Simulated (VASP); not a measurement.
A run of VASP 6.6.1 is set up as follows.

INCAR

```
PREC     = Accurate       # precision mode
ENCUT    = 600            # plane-wave cutoff, eV
EDIFF    = 1E-6           # SCF threshold, eV
ISMEAR   = 0              # smearing method
SIGMA    = 0.1            # smearing width, eV
LREAL    = F              # projectors in reciprocal space
LASPH    = T              # aspherical terms in the spheres
NELM     = 60             # most SCF steps
ALGO     = Normal         # electronic algorithm
ISIF     = 3              # what is computed and relaxed
LWAVE    = F              # write WAVECAR
LCHARG   = F              # write CHGCAR
GGA      = PE             # functional
IBRION   = 2              # ionic algorithm
NSW      = 100            # ionic steps
EDIFFG   = -0.01          # ionic threshold
```

KPOINTS

```
Automatic mesh
0
Gamma
  16 16 6
```

The input POSCAR:

```
Ta3N
1.0
    2.8968201605      0.0000000000      0.0000000000
    0.0000000000      2.8968201605      0.0000000000
    0.0000000000      0.0000000000      8.5857480847
Ta N
3 1
Direct
    0.5000000000      0.5000000000      0.8436916001
    0.5000000000      0.5000000000      0.1563083999
    0.5000000000      0.5000000000      0.5000000000
    0.0000000000      0.0000000000      0.5000000000
```

Potentials or basis: VASP PAW PBE potentials, release 64 (Ta_pv, N).

Launch:

```console
$ cat potpaw_PBE.64/Ta_pv/POTCAR potpaw_PBE.64/N/POTCAR > POTCAR
$ mpirun -np 1 vasp_std > vasp.out
```

Task: Estimate the band gap on the k mesh.

Result: Zero (bands 19 and 20 overlap by 2.08 eV).

Final structure:
```
CELL_PARAMETERS angstrom
2.89693 0.00000 0.00000
0.00000 2.89693 0.00000
0.00000 0.00000 8.58458
ATOMIC_POSITIONS crystal
Ta 0.50000 0.50000 0.84460
Ta 0.50000 0.50000 0.15540
Ta 0.50000 0.50000 0.50000
N 0.00000 0.00000 0.50000
```

Caveat: spin-orbit coupling is left out, which moves the levels of the heavy elements.

Timing: the PBE cell relaxation behind this (4 atoms in its input) took 4.2 min of wall time on one MPI rank of Intel Xeon 6975P-C (Granite Rapids). The host was shared, so the time is rough.
